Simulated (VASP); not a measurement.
Wanted: the native input for a VASP 6.6.1 run.

- Task: single point
- Functional: PBE
- Potentials or basis: VASP PAW PBE potentials, release 64 (In_d, Se)
- Cutoff: 500 eV
- k mesh: 12 × 12 × 6
- Occupations: gaussian, width 0.15 eV
- Spin: no spin polarisation
- Dipole correction: no
- Further INCAR settings: ALGO = Normal; EDIFF = 1e-06; NBANDS = 34

The structure of InSe2 lies in POSCAR:

```
InSe2
1.0
    3.8970285718      0.0000000000      0.0000000000
    0.0000000000      3.8970285718      0.0000000000
    0.0000000000      0.0000000000      8.1330986294
In Se
2 4
Direct
    0.0000000000      0.5000000000      0.7035891433
    0.5000000000      0.0000000000      0.2964108567
    0.0000000000      0.5000000000      0.3657763741
    0.5000000000      0.0000000000      0.6342236259
    0.0000000000      0.0000000000      0.0000000000
    0.5000000000      0.5000000000      0.0000000000
```

These files were run (other wordings do the same):

INCAR

```
PREC = Accurate
ENCUT = 500
EDIFF = 1E-6
ISMEAR = 0
SIGMA = 0.15
LREAL = F
LASPH = T
NELM = 120
ALGO = Normal
ISIF = 2
LWAVE = F
LCHARG = F
GGA = PE
NBANDS = 34
GGA_COMPAT = F
```

KPOINTS

```
Automatic mesh
0
Gamma
  12 12 6
```

Potentials or basis: VASP PAW PBE potentials, release 64 (In_d, Se).

Run with:

```sh
$ cat potpaw_PBE.64/In_d/POTCAR potpaw_PBE.64/Se/POTCAR > POTCAR
$ mpirun -np 1 vasp_std > vasp.out
```

It gave:

```json
{
 "Pressure": "10.0 GPa",
 "Largest force": "0.193 eV/Å",
 "Band gap on the k mesh": "zero (bands 25 and 26 overlap by 2.57 eV)"
}
```

Caveat: the stress differs along the axes, from 7 to 16 GPa; spin-orbit coupling is left out, which moves the levels of the heavy elements.

Run time: 5.6 min on 1 thread of Oxide Virtual Turin-like Processor (shared host), peak memory 0.43 GiB.
